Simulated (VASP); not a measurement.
A run of VASP 6.6.1:

Contents of INCAR:

```
SYSTEM = TiSi16
ALGO     = Normal         ! electronic algorithm
EDIFF    = 1E-7           ! SCF threshold, eV
ENCUT    = 520            ! plane-wave cutoff, eV
GGA      = PS             ! functional
ISIF     = 2              ! what is computed and relaxed
ISMEAR   = -1             ! smearing method
LASPH    = .TRUE.         ! aspherical terms in the spheres
LCHARG   = .FALSE.        ! write CHGCAR
LREAL    = Auto         
LWAVE    = .FALSE.        ! write WAVECAR
NBANDS   = 52             ! bands
NELM     = 60             ! most SCF steps
PREC     = Accurate       ! precision mode
SIGMA    = 0.02           ! smearing width, eV
```

KPOINTS

```
k-points
0
G
  2 2 2
  0 0 0
```

Contents of POSCAR:

```
TiSi16
1.0
    0.0000000000      5.4300000000      5.4300000000
    5.4300000000      0.0000000000      5.4300000000
    5.4300000000      5.4300000000      0.0000000000
Si Ti
16 1
Direct
   -0.0030658658      0.0032622161     -0.0034676245
    0.1209208914      0.1371951968      0.1205655942
   -0.0032143054      0.0033246226      0.5024275381
    0.1292623693      0.1238724953      0.6229593020
    0.0001296000      0.5002727700     -0.0006659883
    0.1209299743      0.6212991662      0.1205779491
   -0.0032105230      0.4974252462      0.5024394254
    0.1208569357      0.6214035901      0.6363039876
    0.5029048900      0.0031980919     -0.0035879352
    0.6233584667      0.1238629677      0.1288829263
    0.4997195715      0.0004380882      0.4993561676
    0.6232773262      0.1238266925      0.6228724930
    0.5029155712      0.4974494718     -0.0035828683
    0.6370051975      0.6212868394      0.1203928672
    0.5028987750      0.4973799058      0.5023007008
    0.6232816837      0.6299764922      0.6228774141
    0.2499925417      0.7502910472      0.2494152510
```

Potentials or basis: VASP PAW PBE potentials, release 64 (Si, Ti_sv).

Run with:

```bash
$ cat potpaw_PBE.64/Si/POTCAR potpaw_PBE.64/Ti_sv/POTCAR > POTCAR
$ mpirun -np 1 vasp_std > vasp.out
```

Hardware: 1 thread of Intel(R) Xeon(R) Platinum 8259CL CPU @ 2.50GHz (Skylake/Cascade Lake), on a shared host.

Problem. How long does it take, and how much memory?

Solution. Wall time 5.4 min on 1 thread of Intel(R) Xeon(R) Platinum 8259CL CPU @ 2.50GHz (Skylake/Cascade Lake), with other jobs on the host, peak memory 0.5 GiB. Counts: scf iterations 17, k points 8.
